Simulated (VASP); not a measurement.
# In15P16 (a cell with a defect) in VASP: notebook, part 2 of 2

VASP 6.6.1.

### Step 4. Single point, PBE, collinear spin

Input file INCAR:

```
PREC = Accurate
ENCUT = 400
EDIFF = 1E-6
ISMEAR = -1
SIGMA = 0.01
LREAL = Auto
LASPH = T
NELM = 200
ALGO = Normal
ISIF = 2
LWAVE = F
LCHARG = T
ISPIN = 2
MAGMOM = 0.05 0.01 0.01 0.01 0.01 0.01 0.01 0.01 0.01 0.01 0.01 0.01 0.01 0.01 0.01 0.02 0.04 0 0.02 0.04 0.05 0.02 0.02 0 0.02 0.02 0.03 0.02 0.02 0.03 0.02
LORBIT = 11
NUPDOWN = 1.0
GGA = PE
LELF = T
LVHAR = T
NELECT = 277.0
NBANDS = 162
GGA_COMPAT = F
```

Input file KPOINTS:

```
regular mesh
0
Gamma
  1 1 1
```

Input file POSCAR:

```
In15P16
1.0
   -5.9082634700      5.9082634700     -5.9082634700
    5.9082634700      5.9082634700      5.9082634700
    5.9082634700     -5.9082634700     -5.9082634700
In P
15 16
Direct
    0.1492188872      0.1478818615      0.3453277787
    0.0238989004      0.2543592559      0.7643979526
    0.0118423121      0.4926582091      0.5092015641
   -0.0117493068      0.7181122713      0.2412835019
    0.2553256143      0.0230527126      0.7646948250
    0.2645764712      0.5176800282      0.2374026661
    0.2187684260      0.7685484107     -0.0094127488
    0.4939354880      0.0112654929      0.5092942309
    0.5187246668      0.2640428965      0.2377602162
    0.4905175632      0.4896528421     -0.0334379130
    0.5054898136      0.7421511451      0.7671925132
    0.7191758664     -0.0128431984      0.2407080367
    0.7690245235      0.2176132643     -0.0099304982
    0.7434541507      0.5055479525      0.7678622531
    0.7048922278      0.7041427690      0.4603611558
    0.0746446908      0.0738095046      0.8873941602
   -0.0096302408      0.2256667305      0.4861596837
    0.0093192357      0.4786650958      0.2517094926
   -0.0203523422      0.7727141864      0.0154458244
    0.2268763922     -0.0106563460      0.4865510847
    0.2372697167      0.2364104964      0.1462356079
    0.2603562803      0.5318847942     -0.0098756598
    0.2506086615      0.7623302554      0.7481802432
    0.4801105290      0.0087648427      0.2518630910
    0.5327973297      0.2596363564     -0.0095857269
    0.4557063194      0.4547707653      0.6917187293
    0.5024168294      0.7607759070      0.5145807250
    0.7727702942     -0.0218949274      0.0141847940
    0.7635090281      0.2503238062      0.7482668169
    0.7617921954      0.5019491793      0.5149492766
    0.7369150889      0.7359589704      0.2402386094
```

Potentials or basis: VASP PAW PBE potentials, release 64 (In_d, P).

Launch:

```
cat potpaw_PBE.64/In_d/POTCAR potpaw_PBE.64/P/POTCAR > POTCAR
mpirun -np 1 vasp_gam > vasp.out
```

OUTCAR:

```text
PREC = Accurate
   ENCUT = 400
   EDIFF = 1E-6
   ISMEAR = -1
   LREAL = Auto
   LASPH = T
   NELM = 200
   ISIF = 2
   ISPIN = 2
   LORBIT = 11
   NUPDOWN = 1.0
   GGA = PE
   NELECT = 277.0

 ion  position               nearest neighbor table
   1  0.149  0.148  0.345-  20 2.65  17 2.65  21 2.77  26 3.30  19 3.49   4 3.75  12 3.75
   2  0.024  0.254  0.764-  22 2.56  29 2.60  16 2.65  17 2.65   5 3.87  10 3.91   6 3.96
   3  0.012  0.493  0.509-  23 2.57  18 2.58  17 2.59  30 2.61
   4  0.988  0.718  0.241-  19 2.53  18 2.56  20 2.59  31 2.64   1 3.75  14 3.97   6 4.01
   5  0.255  0.023  0.765-  25 2.56  23 2.60  16 2.65  20 2.65   2 3.87  10 3.91   9 3.96
   6  0.265  0.518  0.237-  18 2.57  22 2.57  21 2.59  27 2.61  15 3.70   2 3.96   4 4.01
[... 603 lines left out ...]
     -0.17048      8.65608     -3.02162        -0.005998      0.007372      0.000409
      3.14569     -2.87329     -5.89035         0.002835      0.004581      0.000354
      2.89804      3.21914      0.09277         0.000984      0.002989     -0.000986
[... 23 lines left out ...]
      1.50723      4.42406     -4.57768        -0.002090      0.004014      0.003373
      1.41374      7.28274     -1.42504         0.005620     -0.002957     -0.005862
 -----------------------------------------------------------------------------------
    total drift:                                0.004358     -0.000476      0.000478

  FREE ENERGIE OF THE ION-ELECTRON SYSTEM (eV)
  ---------------------------------------------------
  free  energy   TOTEN  =      -115.6390993297 eV

  energy  without entropy=     -115.6390993263  energy(sigma->0) =     -115.63909933

 total charge

# of ion       s       p       d       tot
------------------------------------------
    1        0.914   0.516   9.872  11.302
    2        0.851   0.689   9.889  11.429
    3        0.835   0.716   9.896  11.447
    4        0.841   0.737   9.896  11.474
    5        0.851   0.690   9.889  11.430
    6        0.843   0.731   9.892  11.466
[... 23 lines left out ...]
   30        1.049   1.469   0.000   2.518
   31        1.041   1.481   0.000   2.521
--------------------------------------------------
tot         29.579  33.771 148.371 211.721

 magnetization (x)

# of ion       s       p       d       tot
------------------------------------------
    1        0.052   0.004   0.004   0.061
    2        0.006   0.009   0.000   0.015
    3        0.015   0.002   0.001   0.018
    4        0.006   0.001  -0.000   0.007
    5        0.006   0.009   0.000   0.015
    6        0.015   0.002   0.000   0.017
[... 23 lines left out ...]
   30        0.018   0.003   0.000   0.022
   31        0.015   0.000   0.000   0.015
--------------------------------------------------
tot          0.416   0.149   0.010   0.575
```

OSZICAR:

```text
N       E                     dE             d eps       ncg     rms          rms(c)
DAV:   1     0.379945635456E+04    0.37995E+04   -0.10961E+05   648   0.186E+03
DAV:   2     0.710560134324E+03   -0.30889E+04   -0.30340E+04   648   0.559E+02
DAV:   3    -0.284897711875E+02   -0.73905E+03   -0.69836E+03   730   0.250E+02
DAV:   4    -0.118988263938E+03   -0.90498E+02   -0.88254E+02   792   0.850E+01
DAV:   5    -0.122987172478E+03   -0.39989E+01   -0.39659E+01   768   0.164E+01    0.265E+01
DAV:   6    -0.115899971955E+03    0.70872E+01   -0.15991E+01   848   0.191E+01    0.126E+01
DAV:   7    -0.115665896992E+03    0.23407E+00   -0.71565E+00   912   0.735E+00    0.531E+00
DAV:   8    -0.115629247720E+03    0.36649E-01   -0.65830E-01   928   0.392E+00    0.461E+00
DAV:   9    -0.115631188775E+03   -0.19411E-02   -0.11387E-01   864   0.107E+00    0.274E+00
DAV:  10    -0.115636926664E+03   -0.57379E-02   -0.52876E-02   864   0.992E-01    0.764E-01
DAV:  11    -0.115637949798E+03   -0.10231E-02   -0.17517E-02   792   0.687E-01    0.233E-01
DAV:  12    -0.115638536858E+03   -0.58706E-03   -0.28939E-03   936   0.197E-01    0.224E-01
DAV:  13    -0.115638709163E+03   -0.17231E-03   -0.19009E-04   912   0.497E-02    0.155E-01
DAV:  14    -0.115639070388E+03   -0.36123E-03   -0.38945E-04   800   0.564E-02    0.335E-02
DAV:  15    -0.115639094974E+03   -0.24586E-04   -0.89915E-05   816   0.310E-02    0.192E-02
DAV:  16    -0.115639097899E+03   -0.29254E-05   -0.72719E-06   608   0.956E-03    0.207E-02
DAV:  17    -0.115639098941E+03   -0.10413E-05   -0.17314E-06   456   0.426E-03    0.100E-02
DAV:  18    -0.115639099330E+03   -0.38899E-06   -0.27658E-06   512   0.588E-03
   1 F= -.11563910E+03 E0= -.11563910E+03  d E =-.335797E-08  mag=     1.0000
```

stdout:

```text
POSCAR found type information on POSCAR InP
 POSCAR found :  2 types and      31 ions
 scaLAPACK will be used
 LDA part: xc-table for (Slater+PW92), standard interpolation
 POSCAR, INCAR and KPOINTS ok, starting setup
 FFT: planning ... GRIDC
 FFT: planning ... GRID_SOFT
 FFT: planning ... GRID
 WAVECAR not read
 entering main loop
 the old and the new charge density differ
 old charge density:   275.00000 new  277.00000
    0.265E+01
```

Wall time 10 min (1 thread of Oxide Virtual Turin-like, shared host); peak memory 0.9 GiB.

What came out:

```yaml
Free_energy: -115.6391 eV
Largest_force: 0.027 eV/Å
Net_moment: 1.00 μB per cell
Site_moments: In +0.06, +0.01, +0.02 (each value once); P +0.02, +0.03, +0.00, +0.01, +0.05 (each value once) μB
Valence_electrons_inside_the_program's_atomic_spheres: In 11.30, 11.43, 11.45, 11.47, 11.46 (each value once); P 2.46, 2.50, 2.52, 2.49, 2.48, 2.53 (each value once)
```

Forces in eV/Å, atoms in the order of the input:
```
In  -0.004 -0.007  0.004
In   0.000  0.004 -0.002
In   0.003 -0.002 -0.002
In  -0.006  0.007  0.000
In   0.003  0.005  0.000
In   0.001  0.003 -0.001
In   0.002 -0.008  0.007
In   0.002 -0.003 -0.002
In   0.002  0.004  0.001
In  -0.002  0.005  0.002
In   0.001 -0.004 -0.010
In   0.000  0.007  0.006
In  -0.006 -0.008 -0.002
In   0.009 -0.003 -0.002
In  -0.010 -0.010  0.010
P    0.015  0.006 -0.016
P    0.004  0.002  0.000
P    0.002  0.000  0.003
P   -0.005  0.001 -0.002
P    0.001  0.003 -0.003
P   -0.019 -0.008  0.018
P    0.002 -0.002 -0.002
P    0.000  0.001  0.000
P   -0.003 -0.001 -0.002
P    0.002 -0.002 -0.002
P    0.004 -0.001 -0.004
P   -0.004  0.004  0.002
P    0.003  0.002  0.003
P    0.000  0.001  0.000
P   -0.002  0.004  0.003
P    0.006 -0.003 -0.006
```

Caveat: the k points lie up to 0.75 Å⁻¹ apart; the cell carries a net charge on a neutralising background, which shifts energy and pressure; the total moment is fixed, so each spin has its own Fermi level and the state may be an excited one.
